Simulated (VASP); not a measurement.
# SnO2 (Pnnm) in VASP: single point with LDA

Aim: the single point of SnO2 with LDA.

Program: VASP 6.6.1. These are calculated values, not measurements. Logs are shortened: lines on timing, memory, paths and dates and some standing lists are left out, and cuts for length are marked.

## Step 1: The cell of the first run

Symmetry: Pnnm, No. 58, orthorhombic system. Conventional cell: a = 4.603 Å, b = 4.603 Å, c = 3.109 Å, α = 90.00°, β = 90.00°, γ = 90.00°. Sn (site symmetry 2/m) has 6 O at 2.08 to 2.09 Å within 2.7 Å. Within 2.8 Å of O (site symmetry m) lie 3 Sn at 2.08 to 2.09 Å and 6 O at 2.21 to 2.79 Å.

## Step 2: Single point, LDA (atoms displaced along a vibrational mode, the cell strained)

Input file INCAR:

```
SYSTEM = SnO2
ALGO     = Normal         ! electronic algorithm
EDIFF    = 1E-6           ! SCF threshold, eV
ENCUT    = 520            ! plane-wave cutoff, eV
ISIF     = 2              ! what is computed and relaxed
ISMEAR   = 0              ! smearing method
LASPH    = .True.         ! aspherical terms in the spheres
LCHARG   = .True.         ! write CHGCAR
LELF     = .True.         ! ELF
LREAL    = .False.        ! projectors in reciprocal space
LVHAR    = .True.       
LWAVE    = .False.        ! write WAVECAR
NBANDS   = 35             ! bands
NELM     = 60             ! most SCF steps
PREC     = Accurate       ! precision mode
SIGMA    = 0.05           ! smearing width, eV
```

Input file KPOINTS:

```
k-points
0
Gamma
  6 6 8
  0 0 0
```

Input file POSCAR:

```
SnO2
1.0
    4.6026994667      0.0000000000      0.0000000000
    0.0000000000      4.6026994667      0.0000000000
    0.0000000000      0.0000000000      3.1090364277
Sn O
2 4
Direct
    0.0000000000      0.0000000000      0.0000000000
    0.5000000000      0.5000000000      0.5000000000
    0.2165333303      0.3956797689      0.0000000000
    0.2834666697      0.8956797689      0.5000000000
    0.7834666697      0.6043202311      0.0000000000
    0.7165333303      0.1043202311      0.5000000000
```

Potentials or basis: VASP PAW LDA potentials, release 64 (Sn_d, O).

Launch:

```bash
$ cat potpaw_LDA.64/Sn_d/POTCAR potpaw_LDA.64/O/POTCAR > POTCAR
$ mpirun -np 1 vasp_std > vasp.out
```

OUTCAR:

```text
SYSTEM = SnO2
   EDIFF = 1E-6
   ENCUT = 520
   ISIF = 2
   ISMEAR = 0
   LASPH = .True.
   LREAL = .False.
   NELM = 60
   PREC = Accurate

 ion  position               nearest neighbor table
   1  0.000  0.000  0.000-   3 2.08   5 2.08   4 2.09   6 2.09   4 2.09   6 2.09   2 3.61   2 3.61
                             2 3.61   2 3.61   2 3.61   2 3.61   2 3.61   2 3.61
   2  0.500  0.500  0.500-   4 2.08   6 2.08   5 2.09   3 2.09   3 2.09   5 2.09   1 3.61   1 3.61
                             1 3.61   1 3.61   1 3.61   1 3.61   1 3.61   1 3.61
   3  0.217  0.396  0.000-   1 2.08   2 2.09   2 2.09
   4  0.283  0.896  0.500-   2 2.08   1 2.09   1 2.09
   5  0.783  0.604  0.000-   1 2.08   2 2.09   2 2.09
   6  0.717  0.104  0.500-   2 2.08   1 2.09   1 2.09

  LATTYP: Found a simple tetragonal cell.
 ALAT       =     4.6026994667
 C/A-ratio  =     0.6754810846

  Lattice vectors:

 A1 = (   4.6026994667,   0.0000000000,   0.0000000000)
 A2 = (   0.0000000000,   4.6026994667,   0.0000000000)
 A3 = (   0.0000000000,   0.0000000000,   3.1090364277)

Analysis of symmetry for initial positions (statically):
=====================================================================
 Subroutine PRICEL returns:
 Original cell was already a primitive cell.

 Routine SETGRP: Setting up the symmetry group for a
 simple tetragonal supercell.

 Subroutine GETGRP returns: Found  8 space group operations
 (whereof  4 operations were pure point group operations)
 out of a pool of 16 trial point group operations.

The static configuration has the point symmetry C_2h.
 The point group associated with its full space group is D_2h.

Analysis of symmetry for dynamics (positions and initial velocities):
=====================================================================
 Subroutine PRICEL returns:
 Original cell was already a primitive cell.

 Routine SETGRP: Setting up the symmetry group for a
 simple tetragonal supercell.

 Subroutine GETGRP returns: Found  8 space group operations
 (whereof  4 operations were pure point group operations)
 out of a pool of 16 trial point group operations.

The dynamic configuration has the point symmetry C_2h.
 The point group associated with its full space group is D_2h.

 Subroutine INISYM returns: Found  8 space group operations
 (whereof  4 operations are pure point group operations),
 and found     1 'primitive' translations

----------------------------------------------------------------------------------------

                                     Primitive cell

  volume of cell :      65.8644

  direct lattice vectors                    reciprocal lattice vectors
[... 98 lines left out ...]
   NSW    =      0    number of steps for IOM
   IBRION =     -1    ionic relax: 0-MD 1-quasi-New 2-CG
   NFREE  =      0    steps in history (QN), initial steepest desc. (CG)
   ISIF   =      2    stress and relaxation
   ISYM   =      2    0-nonsym 1-usesym 2-fastsym
   POTIM  = 0.5000    time-step for ionic-motion
   TEBEG  =    0.0;   TEEND  =   0.0 temperature during run
   PSTRESS=    0.0 pullay stress
   NELECT =      52.0000    total number of electrons
   NUPDOWN=      -1.0000    fix difference up-down
   EMIN   =  10.00;   EMAX   =-10.00  energy-range for DOS
   EFERMI =   0.00;   METHOD = LEGACY
   ISMEAR =     0;   SIGMA  =   0.05  broadening in eV -4-tet -1-fermi 0-gaus
   EFERMI_NEDOS =   21; number of points for ismear=-14 and -15
   IALGO  =     38    algorithm
   IMIX   =      4    mixing-type and parameters
     AMIX     =   0.40;   BMIX     =  1.00
     AMIX_MAG =   1.60;   BMIX_MAG =  1.00
  volume/ion in A,a.u.               =      10.98        74.08
  Fermi-wavevector in a.u.,A,eV,Ry     =   1.513070  2.859287 31.148904  2.289380
  Thomas-Fermi vector in A             =   2.622910
   LORBIT       =      0    0 simple, 1 ext, 2 COOP (PROOUT), +10 PAW based schemes
   GGA     = CA    functional components
   LHFCALC =     F    Hartree Fock is set to
   AEXX    =    0.0000 exact exchange contribution
   IVDW    =     0    specifies the selected vdW correction
   LEPSILON=     F    determine dielectric tensor
   LRPA    =     F    only Hartree local field effects (RPA)
 non-spin polarized calculation
 Gauss-broadening in eV      SIGMA  =   0.05
  energy-cutoff  :      520.00
  volume of cell :       65.86
 maximum number of plane-waves:      1792
 NGX is ok and might be reduce to    36

 number of electron      51.9999991 magnetization

 Free energy of the ion-electron system (eV)
  ---------------------------------------------------
  ext. energy  EPLUGINS =         0.00000000
  ---------------------------------------------------
  free energy    TOTEN  =       -40.82339530 eV

  energy without entropy =      -40.82339530  energy(sigma->0) =      -40.82339530

 E-fermi :   7.7014     XC(G=0): -12.3672

 val. band max:        7.4972017854   @ k =   0.0000   0.5000   0.5000
 cond. band min:       8.4745376477   @ k =   0.0000   0.0000   0.0000
 fundamental gap:      0.9773358622
 Fermi energy:         7.7014306980

 k-point     1 :       0.0000    0.0000    0.0000
  band No.  band energies     occupation
      1     -13.9219      2.00000
      2     -13.1434      2.00000
      3     -12.9517      2.00000
      4     -12.8841      2.00000
      5     -12.8450      2.00000
      6     -12.8071      2.00000
[... 901 lines left out ...]
     34      18.4907      0.00000
     35      20.0170      0.00000

 [... further k-points ...]
[... 5 lines left out ...]
  --------------------------------------------------------------------------------------
  -------------------------------------------------------------------------------------
  Total        4.4193127      1.9996333      1.4216908      0.0000000      0.0000000      0.0000000
  in kB      107.5014361     48.6418291     34.5831619      0.0000000      0.0000000      0.0000000
  external PRESSURE =      63.5754757 kB  Pullay stress =       0.0000000 kB

 VOLUME and BASIS-vectors are now :
 -----------------------------------------------------------------------------
  energy-cutoff  :      520.00
  volume of cell :       65.86
      direct lattice vectors                 reciprocal lattice vectors
     4.602699467  0.000000000  0.000000000     0.217263805  0.000000000  0.000000000
     0.000000000  4.602699467  0.000000000     0.000000000  0.217263805  0.000000000
     0.000000000  0.000000000  3.109036428     0.000000000  0.000000000  0.321643063

 POSITION                                       TOTAL-FORCE (eV/Angst)
 -----------------------------------------------------------------------------------
      0.00000      0.00000      0.00000        -0.000000      0.000000      0.000000
      2.30135      2.30135      1.55452        -0.000000      0.000000      0.000000
      0.99664      1.82120      0.00000         2.284153     -0.865738      0.000000
      1.30471      4.12254      1.55452        -2.284153     -0.865738      0.000000
      3.60606      2.78150      0.00000        -2.284153      0.865738      0.000000
      3.29799      0.48015      1.55452         2.284153      0.865738      0.000000
 -----------------------------------------------------------------------------------
    total drift:                                0.000000      0.000000      0.000000

  FREE ENERGIE OF THE ION-ELECTRON SYSTEM (eV)
  ---------------------------------------------------
  free  energy   TOTEN  =       -40.8233952966 eV

  energy  without entropy=      -40.8233952966  energy(sigma->0) =      -40.82339530
```

stdout:

```text
POSCAR found type information on POSCAR SnO
 POSCAR found :  2 types and       6 ions
 scaLAPACK will be used
 LDA part: xc-table for (Slater(with rela. corr.)+CA(PZ))
 , standard interpolation
 POSCAR, INCAR and KPOINTS ok, starting setup
 FFT: planning ... GRIDC
 FFT: planning ... GRID_SOFT
 FFT: planning ... GRID
 WAVECAR not read
 entering main loop
```

It took 2.4 min on 1 thread of Intel Xeon 8481C, shared host; peak memory 0.25 GiB.

Results:

- Free energy: -40.8234 eV
- Pressure: 6.4 GPa
- Largest force: 2.443 eV/Å
- Band gap on the k mesh: 0.98 eV (least direct gap 1.05 eV)

Forces on the atoms (eV/Å):
```
Sn   0.000  0.000  0.000
Sn   0.000  0.000  0.000
O    2.284 -0.866  0.000
O   -2.284 -0.866  0.000
O   -2.284  0.866  0.000
O    2.284  0.866  0.000
```

Levels at points of the mesh, in eV from the valence-band top:
| k point | band 24 | band 25 | band 26 | band 27 | band 28 | band 29 |
| --- | --- | --- | --- | --- | --- | --- |
| (0.00, 0.00, 0.00) | -1.02 | -0.37 | -0.07 | 0.98 | 4.91 | 6.33 |
| (0.50, 0.00, 0.00) | -1.57 | -0.76 | -0.76 | 3.29 | 3.29 | 5.65 |
| (0.00, 0.50, 0.00) | -1.32 | -0.55 | -0.55 | 4.08 | 4.08 | 7.62 |
| (0.50, 0.50, 0.00) | -1.89 | -0.50 | -0.50 | 4.56 | 4.56 | 6.13 |
| (0.00, 0.00, 0.50) | -2.44 | -0.17 | -0.17 | 4.69 | 4.69 | 8.21 |
| (0.50, 0.00, 0.50) | -1.91 | -0.86 | -0.86 | 5.34 | 5.34 | 7.54 |
| (0.00, 0.50, 0.50) | -1.64 | 0.00 | 0.00 | 4.81 | 4.81 | 6.25 |
| (0.50, 0.50, 0.50) | -2.00 | -0.62 | -0.62 | 4.32 | 4.32 | 8.21 |

Caveat: the cell differs from its parent crystal (atoms displaced along a vibrational mode, the cell strained); the stress differs along the axes, from 3 to 11 GPa; spin-orbit coupling is left out, which moves the levels of the heavy elements; forces of over 1 eV/Å act on the atoms, so gaps and moduli don't describe the material at rest. A k mesh can miss the band edges.
